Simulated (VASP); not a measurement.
# AlSi12N16 (a cell with a defect) in VASP: a series of runs

The runs below take AlSi12N16 (a cell with a defect) through single point, with PBE.

Everything below comes from runs of VASP 6.6.1. Logs are shortened: lines on timing, memory, paths and dates and some standing lists are left out, and cuts for length are marked.

### 1 The cell of the first run

The cell holds a defect, 29 atoms: a = 7.663 Å, b = 7.663 Å, c = 5.852 Å, α = 90.00°, β = 90.00°, γ = 120.00°.

### 2 Single point, PBE

Contents of INCAR:

```
ALGO = Normal
EDIFF = 1E-6
ENCUT = 520
GGA = PE
GGA_COMPAT = False
ISIF = 2
ISMEAR = -1
LASPH = True
LCHARG = False
LREAL = False
LWAVE = False
NBANDS = 86
NELECT = 130.0
NELM = 120
PREC = Accurate
SIGMA = 0.01
```

Contents of KPOINTS:

```
Automatic mesh
0
Gamma
  1 1 1
  0.25 0.25 0.25
```

Contents of POSCAR:

```
AlSi12N16
1.0
    7.6633883341      0.0000000029      0.0000000000
   -3.8316941696      6.6366889750      0.0000000000
    0.0000000000      0.0000000000      5.8522780000
Si N Al
12 16 1
Direct
    0.2340199328      0.8271043674      0.3751754965
    0.4112022719      0.2378652228      0.1274127352
    0.8255367609      0.5883703645      0.1278424435
    0.1739102321      0.4081154388      0.3744210701
    0.5923926878      0.7659134409      0.3742390578
    0.7621392892      0.1730933634      0.1267665895
    0.2376014061      0.8267721067      0.8724731113
    0.4071669339      0.2338023518      0.6251004138
    0.8256959089      0.5918757806      0.6249800556
    0.1739420425      0.4108002207      0.8716112584
    0.5879737570      0.7615455275      0.8716574289
    0.7659645204      0.1726946211      0.6242576906
    0.3335910585      0.6676800805      0.3717540524
    0.6663508176      0.3327109402      0.1299252983
    0.9706693689      0.6718737487      0.3752352781
    0.3072576279      0.9734572784      0.1240122744
    0.6631590660      0.6912082130      0.1239975783
    0.3277707176      0.2995863170      0.3754471822
    0.0280414185      0.3362601023      0.1229714535
    0.7020104873      0.0281476413      0.3738651646
    0.3329220343      0.6667562359      0.8694077843
    0.6661629489      0.3320722048      0.6277440057
    0.9715108338      0.6650610006      0.8766191450
    0.2981532755      0.9716434730      0.6254276253
    0.6714566973      0.6998293254      0.6237824560
    0.3364908626      0.3085299823      0.8751497304
    0.0290116778      0.3283344092      0.6241389831
    0.6933339147      0.0261047034      0.8754372851
   -0.0009649581     -0.0009428777      0.0052874405
```

Potentials or basis: VASP PAW PBE potentials, release 64 (Si, N, Al).

Command:

```bash
$ cat potpaw_PBE.64/Si/POTCAR potpaw_PBE.64/N/POTCAR potpaw_PBE.64/Al/POTCAR > POTCAR
$ mpirun -np 1 vasp_std > vasp.out
```

OUTCAR:

```text
EDIFF = 1E-6
   ENCUT = 520
   GGA = PE
   ISIF = 2
   ISMEAR = -1
   LASPH = True
   LREAL = False
   NELECT = 130.0
   NELM = 120
   PREC = Accurate

 ion  position               nearest neighbor table
   1  0.234  0.827  0.375-  13 1.73  24 1.75  15 1.76  16 1.76   7 2.91   7 2.94   4 3.01   5 3.01
                             8 3.08   3 3.08   9 3.09   2 3.10
   2  0.411  0.238  0.127-  14 1.71  18 1.74  26 1.76  16 1.77  29 2.84   8 2.91   8 2.94   3 2.96
                             6 2.97   4 3.08   1 3.10  10 3.12   7 3.12
   3  0.826  0.588  0.128-  14 1.71  15 1.74  23 1.76  17 1.78  29 2.83   9 2.91   9 2.94   2 2.96
                             6 2.97   1 3.08   5 3.09  11 3.12   7 3.13
   4  0.174  0.408  0.374-  13 1.74  18 1.75  27 1.75  19 1.76  10 2.91  10 2.94   5 3.00   1 3.01
                             2 3.08   8 3.09  12 3.09   6 3.10
   5  0.592  0.766  0.374-  13 1.73  20 1.75  25 1.75  17 1.75  11 2.91  11 2.94   4 3.00   1 3.01
                             6 3.08  12 3.08   9 3.08   3 3.09
   6  0.762  0.173  0.127-  14 1.71  20 1.74  28 1.77  19 1.78  29 2.83  12 2.91  12 2.94   2 2.97
                             3 2.97   5 3.08   4 3.10  11 3.12  10 3.12
   7  0.238  0.827  0.872-  21 1.71  24 1.74  16 1.77  23 1.78  29 2.85   1 2.91   1 2.94  11 2.97
                            10 2.97   8 3.08   9 3.10   2 3.12   3 3.13
   8  0.407  0.234  0.625-  22 1.74  24 1.75  18 1.75  26 1.75   2 2.91   2 2.94   9 3.00  12 3.01
                             7 3.08   1 3.08   4 3.09  10 3.09
   9  0.826  0.592  0.625-  22 1.74  25 1.75  15 1.75  23 1.76   3 2.91   3 2.94   8 3.00  12 3.01
                            11 3.08   5 3.08   1 3.09   7 3.10
  10  0.174  0.411  0.872-  21 1.72  27 1.74  19 1.76  26 1.77  29 2.85   4 2.91   4 2.94  11 2.96
                             7 2.97  12 3.08   8 3.09   2 3.12   6 3.12
  11  0.588  0.762  0.872-  21 1.71  25 1.74  17 1.76  28 1.77  29 2.85   5 2.91   5 2.94  10 2.96
                             7 2.97   9 3.08  12 3.10   3 3.12   6 3.12
  12  0.766  0.173  0.624-  22 1.74  20 1.75  27 1.76  28 1.76   6 2.91   6 2.94   9 3.01   8 3.01
                             5 3.08  10 3.08   4 3.09  11 3.10
  13  0.334  0.668  0.372-   5 1.73   1 1.73   4 1.74
  14  0.666  0.333  0.130-   2 1.71   6 1.71   3 1.71
  15  0.971  0.672  0.375-   3 1.74   9 1.75   1 1.76
  16  0.307  0.973  0.124-   1 1.76   7 1.77   2 1.77  29 2.56
  17  0.663  0.691  0.124-   5 1.75  11 1.76   3 1.78  29 2.57
  18  0.328  0.300  0.375-   2 1.74   4 1.75   8 1.75
  19  0.028  0.336  0.123-  10 1.76   4 1.76   6 1.78
  20  0.702  0.028  0.374-   6 1.74   5 1.75  12 1.75
  21  0.333  0.667  0.869-  11 1.71   7 1.71  10 1.72
  22  0.666  0.332  0.628-  12 1.74   8 1.74   9 1.74
  23  0.972  0.665  0.877-   3 1.76   9 1.76   7 1.78
  24  0.298  0.972  0.625-   7 1.74   8 1.75   1 1.75
  25  0.671  0.700  0.624-  11 1.74   9 1.75   5 1.75
  26  0.336  0.309  0.875-   8 1.75   2 1.76  10 1.77
  27  0.029  0.328  0.624-  10 1.74   4 1.75  12 1.76
  28  0.693  0.026  0.875-  12 1.76   6 1.77  11 1.77  29 2.57
  29  0.999  0.999  0.005-  16 2.56  28 2.57  17 2.57   6 2.83   3 2.83   2 2.84   7 2.85  11 2.85
                            10 2.85

  LATTYP: Found a hexagonal cell.
 ALAT       =     7.6633883341
 C/A-ratio  =     0.7636671593

  Lattice vectors:

 A1 = (   7.6633883341,   0.0000000029,   0.0000000000)
 A2 = (  -3.8316941696,   6.6366889750,   0.0000000000)
 A3 = (   0.0000000000,   0.0000000000,   5.8522780000)

Analysis of symmetry for initial positions (statically):
=====================================================================
 Subroutine PRICEL returns:
 Original cell was already a primitive cell.

 Routine SETGRP: Setting up the symmetry group for a
 hexagonal supercell.

 Subroutine GETGRP returns: Found  1 space group operations
 (whereof  1 operations were pure point group operations)
 out of a pool of 24 trial point group operations.

The static configuration has the point symmetry C_1 .

Analysis of symmetry for dynamics (positions and initial velocities):
=====================================================================
 Subroutine PRICEL returns:
 Original cell was already a primitive cell.

 Routine SETGRP: Setting up the symmetry group for a
 hexagonal supercell.

 Subroutine GETGRP returns: Found  1 space group operations
 (whereof  1 operations were pure point group operations)
 out of a pool of 24 trial point group operations.

The dynamic configuration has the point symmetry C_1 .

 Subroutine INISYM returns: Found  1 space group operations
 (whereof  1 operations are pure point group operations),
 and found     1 'primitive' translations

----------------------------------------------------------------------------------------

                                     Primitive cell

  volume of cell :     297.6441

  direct lattice vectors                    reciprocal lattice vectors
     7.663388334  0.000000003  0.000000000     0.130490581  0.075338772  0.000000000
    -3.831694170  6.636688975  0.000000000    -0.000000000  0.150677545  0.000000000
     0.000000000  0.000000000  5.852278000     0.000000000  0.000000000  0.170873632

  length of vectors
     7.663388334  7.663388334  5.852278000     0.150677545  0.150677545  0.170873632

  position of ions in fractional coordinates (direct lattice)
     0.234019933  0.827104367  0.375175496
     0.411202272  0.237865223  0.127412735
     0.825536761  0.588370365  0.127842444
     0.173910232  0.408115439  0.374421070
     0.592392688  0.765913441  0.374239058
     0.762139289  0.173093363  0.126766590
[... 21 lines left out ...]
     0.693333915  0.026104703  0.875437285
     0.999035042  0.999057122  0.005287440

  ion indices of the primitive-cell ions
   primitive index   ion index
                 1           1
                 2           2
                 3           3
                 4           4
                 5           5
                 6           6
[... 21 lines left out ...]
                28          28
                29          29

----------------------------------------------------------------------------------------

 KPOINTS: Automatic mesh

Automatic generation of k-mesh.
 Grid dimensions read from file:
 generate k-points for:    1    1    1

 Generating k-lattice:

  Cartesian coordinates                     Fractional coordinates (reciprocal lattice)
     0.130490581  0.075338772  0.000000000     1.000000000  0.000000000  0.000000000
    -0.000000000  0.150677545  0.000000000     0.000000000  1.000000000  0.000000000
     0.000000000  0.000000000  0.170873632     0.000000000  0.000000000  1.000000000

  Length of vectors
     0.150677545  0.150677545  0.170873632

  Shift w.r.t. Gamma in fractional coordinates (k-lattice)
     0.250000000  0.250000000  0.250000000

 Subroutine IBZKPT returns following result:
 ===========================================

 Found      6 irreducible k-points:

 Following reciprocal coordinates:
            Coordinates               Weight
  0.250000  0.250000  0.250000      2.000000
 -0.250000  0.500000  0.250000      2.000000
  0.500000  0.250000  0.250000      2.000000
 -0.250000 -0.250000  0.250000      2.000000
  0.250000  0.500000  0.250000      2.000000
  0.500000 -0.250000  0.250000      2.000000
   k-points           NKPTS =      6   k-points in BZ     NKDIM =      6   number of bands    NBANDS=     86
   number of dos      NEDOS =    301   number of ions     NIONS =     29
   total plane-waves  NPLWV = 172800
   dimension x,y,z NGX =    60 NGY =   60 NGZ =   48
   dimension x,y,z NGXF=   120 NGYF=  120 NGZF=   96
   ions per type =              12  16   1
   NGX,Y,Z   is equivalent  to a cutoff of  13.02, 13.02, 13.64 a.u.
   NGXF,Y,Z  is equivalent  to a cutoff of  26.03, 26.03, 27.27 a.u.
 SYSTEM =  unknown system
   PREC   = accura    normal or accurate (medium, high low for compatibility)
   ISTART =      0    job   : 0-new  1-cont  2-samecut
   ICHARG =      2    charge: 1-file 2-atom 10-const
   ISPIN  =      1    spin polarized calculation?
   LNONCOLLINEAR =      F non collinear calculations
   LSORBIT =      F    spin-orbit coupling
   LASPH  =      T    aspherical Exc in radial PAW
   ENCUT  =  520.0 eV  38.22 Ry    6.18 a.u.  14.25 14.25 10.88*2*pi/ulx,y,z
   NELM   =    120;   NELMIN=  2; NELMDL= -5     # of ELM steps
   EDIFF  = 0.1E-05   stopping-criterion for ELM
   LREAL  =      F    real-space projection
   EDIFFG = 0.1E-04   stopping-criterion for IOM
   NSW    =      0    number of steps for IOM
   IBRION =     -1    ionic relax: 0-MD 1-quasi-New 2-CG
   NFREE  =      0    steps in history (QN), initial steepest desc. (CG)
   ISIF   =      2    stress and relaxation
   ISYM   =      2    0-nonsym 1-usesym 2-fastsym
   POTIM  = 0.5000    time-step for ionic-motion
   TEBEG  =    0.0;   TEEND  =   0.0 temperature during run
   PSTRESS=    0.0 pullay stress
   NELECT =     130.0000    total number of electrons
   NUPDOWN=      -1.0000    fix difference up-down
   EMIN   =  10.00;   EMAX   =-10.00  energy-range for DOS
   EFERMI =   0.00;   METHOD = LEGACY
   ISMEAR =    -1;   SIGMA  =   0.01  broadening in eV -4-tet -1-fermi 0-gaus
   EFERMI_NEDOS =   21; number of points for ismear=-14 and -15
   IALGO  =     38    algorithm
   IMIX   =      4    mixing-type and parameters
     AMIX     =   0.40;   BMIX     =  1.00
     AMIX_MAG =   1.60;   BMIX_MAG =  1.00
  volume/ion in A,a.u.               =      10.26        69.26
  Fermi-wavevector in a.u.,A,eV,Ry     =   1.242101  2.347230 20.991267  1.542815
  Thomas-Fermi vector in A             =   2.376470
   LORBIT       =      0    0 simple, 1 ext, 2 COOP (PROOUT), +10 PAW based schemes
   GGA     = PE    functional components
   LHFCALC =     F    Hartree Fock is set to
   AEXX    =    0.0000 exact exchange contribution
   IVDW    =     0    specifies the selected vdW correction
   LEPSILON=     F    determine dielectric tensor
   LRPA    =     F    only Hartree local field effects (RPA)
 non-spin polarized calculation
  energy-cutoff  :      520.00
  volume of cell :      297.64
 maximum number of plane-waves:      8005
 NGX is ok and might be reduce to    60
   NGX = 29   NGY = 29   NGZ = 21

 number of electron     129.9999989 magnetization

 Free energy of the ion-electron system (eV)
  ---------------------------------------------------
  ext. energy  EPLUGINS =         0.00000000
  ---------------------------------------------------
  free energy    TOTEN  =      -237.98219415 eV

  energy without entropy =     -237.98219415  energy(sigma->0) =     -237.98219415

 E-fermi :   9.2160     XC(G=0): -11.0095

 val. band max:        8.9078142326   @ k =  -0.2500   0.5000   0.2500
 cond. band min:      10.8790432699   @ k =  -0.2500  -0.2500   0.2500
 fundamental gap:      1.9712290373
 Fermi energy:         9.2160366201

 k-point     1 :       0.2500    0.2500    0.2500
  band No.  band energies     occupation
      1     -10.3908      2.00000
      2      -9.9274      2.00000
      3      -9.8314      2.00000
      4      -9.1423      2.00000
      5      -8.8329      2.00000
      6      -8.7624      2.00000
[... 69 lines left out ...]
     76      13.1450      0.00000
     77      13.3088      0.00000
[... 398 lines left out ...]
     76      13.2371      0.00000
     77      13.4683      0.00000
 [bands above 77 left out]

------------------------ aborting loop because EDIFF is reached ----------------------------------------

  FORCE on cell =-STRESS in cart. coord.  units (eV):
  Direction    XX          YY          ZZ          XY          YZ          ZX
  --------------------------------------------------------------------------------------
  -------------------------------------------------------------------------------------
  Total       -0.0205041      0.1955663    -12.2792321     -0.2100825     -0.0396792     -0.2326065
  in kB       -0.1103707      1.0527068    -66.0974257     -1.1308453     -0.2135880     -1.2520890
  external PRESSURE =     -21.7183632 kB  Pullay stress =       0.0000000 kB

 VOLUME and BASIS-vectors are now :
 -----------------------------------------------------------------------------
  energy-cutoff  :      520.00
  volume of cell :      297.64
      direct lattice vectors                 reciprocal lattice vectors
     7.663388334  0.000000003  0.000000000     0.130490581  0.075338772  0.000000000
    -3.831694170  6.636688975  0.000000000    -0.000000000  0.150677545  0.000000000
     0.000000000  0.000000000  5.852278000     0.000000000  0.000000000  0.170873632

 POSITION                                       TOTAL-FORCE (eV/Angst)
 -----------------------------------------------------------------------------------
     -1.37583      5.48923      2.19563        -0.132772     -0.071539      0.014302
      2.23978      1.57864      0.74565        -0.046439      0.086246      0.018435
      4.07195      3.90483      0.74817         0.038229     -0.033343     -0.007475
     -0.23103      2.70854      2.19122        -0.047608     -0.007159      0.002838
      1.60499      5.08313      2.19015        -0.003417     -0.020605      0.087930
      5.17733      1.14877      0.74187         0.083352      0.105442     -0.035439
[... 21 lines left out ...]
      5.21326      0.17325      5.12330        -0.040459      0.207813     -0.020543
      3.82791      6.63043      0.03094         0.003144     -0.001709      0.008398
 -----------------------------------------------------------------------------------
    total drift:                               -0.000093     -0.000102     -0.000195

  FREE ENERGIE OF THE ION-ELECTRON SYSTEM (eV)
  ---------------------------------------------------
  free  energy   TOTEN  =      -237.9821941530 eV

  energy  without entropy=     -237.9821941530  energy(sigma->0) =     -237.98219415
```

Run time: 7.3 min. Hardware: 1 thread of Intel Xeon 8259CL, shared host; peak memory 0.48 GiB.

Results:

```
Free energy   : -237.9822 eV
Largest force : 0.213 eV/Å
```

Forces in eV/Å, atoms in the order of the input:
```
Si  -0.133 -0.072  0.014
Si  -0.046  0.086  0.018
Si   0.038 -0.033 -0.007
Si  -0.048 -0.007  0.003
Si  -0.003 -0.021  0.088
Si   0.083  0.105 -0.035
Si  -0.091 -0.109  0.050
Si   0.012  0.013 -0.091
Si   0.046  0.005  0.007
Si  -0.051  0.053  0.010
Si   0.051 -0.090 -0.014
Si   0.127  0.064 -0.014
N   -0.024 -0.057  0.110
N    0.020  0.011 -0.094
N    0.108  0.063 -0.039
N    0.046 -0.200  0.003
N    0.085  0.017 -0.115
N    0.044  0.009 -0.120
N   -0.024 -0.080  0.052
N   -0.072  0.043  0.049
N   -0.014 -0.014  0.090
N    0.026  0.066 -0.112
N    0.024  0.078 -0.067
N    0.064 -0.040 -0.047
N   -0.044 -0.002  0.114
N   -0.087 -0.030  0.121
N   -0.100 -0.067  0.039
N   -0.040  0.208 -0.021
Al   0.003 -0.002  0.008
```

Caveat: the cell carries a net charge on a neutralising background, which shifts energy and pressure; the cell is charged against a uniform background, so pressure and absolute levels hang on convention.

### 3 Single point, PBE

Contents of INCAR:

```
SYSTEM = AlSi12N16
PREC     = Accurate       ! precision mode
ENCUT    = 520            ! plane-wave cutoff, eV
EDIFF    = 1E-6           ! SCF threshold, eV
ISMEAR   = -1             ! smearing method
SIGMA    = 0.01           ! smearing width, eV
LREAL    = .FALSE.        ! projectors in reciprocal space
LASPH    = .TRUE.         ! aspherical terms in the spheres
NELM     = 120            ! most SCF steps
ALGO     = Normal         ! electronic algorithm
ISIF     = 2              ! what is computed and relaxed
LWAVE    = .FALSE.        ! write WAVECAR
LCHARG   = .FALSE.        ! write CHGCAR
GGA      = PE             ! functional
NELECT   = 130.0        
NBANDS   = 86             ! bands
GGA_COMPAT= .FALSE.
```

KPOINTS is that of step 2.

Contents of POSCAR:

```
AlSi12N16
1.0
    7.6633883300      0.0000000000      0.0000000000
   -3.8316941700      6.6366889800      0.0000000000
    0.0000000000      0.0000000000      5.8522780000
Si N Al
12 16 1
Direct
    0.2376848841      0.8271063282      0.3814227356
    0.4075093534      0.2339652193      0.1338938011
    0.8261226617      0.5919123335      0.1336866430
    0.1744297896      0.4113732054      0.3802940492
    0.5883296389      0.7617260856      0.3804629701
    0.7663107608      0.1728722669      0.1330985376
    0.2344553485      0.8273238238      0.8839234275
    0.4114278792      0.2378905182      0.6361851529
    0.8260506278      0.5889359900      0.6364948822
    0.1743505827      0.4081679332      0.8832183471
    0.5928582616      0.7661413139      0.8830412825
    0.7621599040      0.1733358330      0.6357803327
    0.3333694139      0.6671881431      0.3781842250
    0.6664982328      0.3322415027      0.1364048770
    0.9718554653      0.6642622518      0.3852468920
    0.2986010273      0.9718685777      0.1342471143
    0.6721303302      0.7002492116      0.1326100326
    0.3369725576      0.3089575046      0.3839288301
    0.0294460061      0.3283019913      0.1328313360
    0.6940761183      0.0264186111      0.3843568205
    0.3339634348      0.6677196628      0.8805991059
    0.6667189266      0.3331727082      0.6386172769
    0.9710949591      0.6719202254      0.8839687143
    0.3081076125      0.9737178875      0.6329115039
    0.6637897052      0.6917651437      0.6327624286
    0.3282891432      0.2998386595      0.8842331865
    0.0283714272      0.3354673325      0.6316456409
    0.7021527151      0.0283216362      0.8827379157
   -0.0009209234      0.0001159340     -0.4893925291
```

Potentials or basis: VASP PAW PBE potentials, release 64 (Si, N, Al).

Command:

```bash
$ cat potpaw_PBE.64/Si/POTCAR potpaw_PBE.64/N/POTCAR potpaw_PBE.64/Al/POTCAR > POTCAR
$ mpirun -np 1 vasp_std > vasp.out
```

Run time: 6.9 min. Hardware: 1 thread of Intel Xeon 8259CL, shared host; peak memory 0.48 GiB.

The run converged. Its results:

| Property | Result |
| --- | --- |
| Free energy | -237.9823 eV |
| Largest force | 0.209 eV/Å |

Forces in eV/Å, atoms in the order of the input:
```
Si  -0.069 -0.128  0.042
Si   0.017  0.027 -0.093
Si   0.045  0.009  0.007
Si  -0.046  0.039  0.010
Si   0.050 -0.091 -0.017
Si   0.124  0.080 -0.023
Si  -0.127 -0.083  0.022
Si  -0.041  0.107  0.020
Si   0.043 -0.048 -0.006
Si  -0.047 -0.015 -0.012
Si  -0.011 -0.022  0.090
Si   0.089  0.119 -0.042
N   -0.028 -0.004  0.094
N    0.029  0.048 -0.108
N    0.025  0.087 -0.064
N    0.058 -0.046 -0.045
N   -0.046 -0.007  0.116
N   -0.083 -0.028  0.118
N   -0.112 -0.067  0.050
N   -0.045  0.201 -0.013
N   -0.031 -0.047  0.106
N    0.022  0.006 -0.090
N    0.115  0.070 -0.044
N    0.038 -0.205  0.005
N    0.084  0.020 -0.116
N    0.044  0.004 -0.118
N   -0.029 -0.077  0.057
N   -0.066  0.046  0.052
Al  -0.002  0.006  0.003
```

Levels at points of the mesh, in eV from the Fermi level:
| k point | band 62 | band 63 | band 64 | band 65 | band 66 | band 67 | band 68 | band 69 |
| --- | --- | --- | --- | --- | --- | --- | --- | --- |
| (0.25, 0.25, 0.25) | -2.95 | -2.81 | -2.61 | -0.38 | 1.91 | 2.74 | 2.89 | 2.97 |

Caveat: the cell carries a net charge on a neutralising background, which shifts energy and pressure; the cell is charged against a uniform background, so pressure and absolute levels hang on convention.

[end of part 1 of 2]
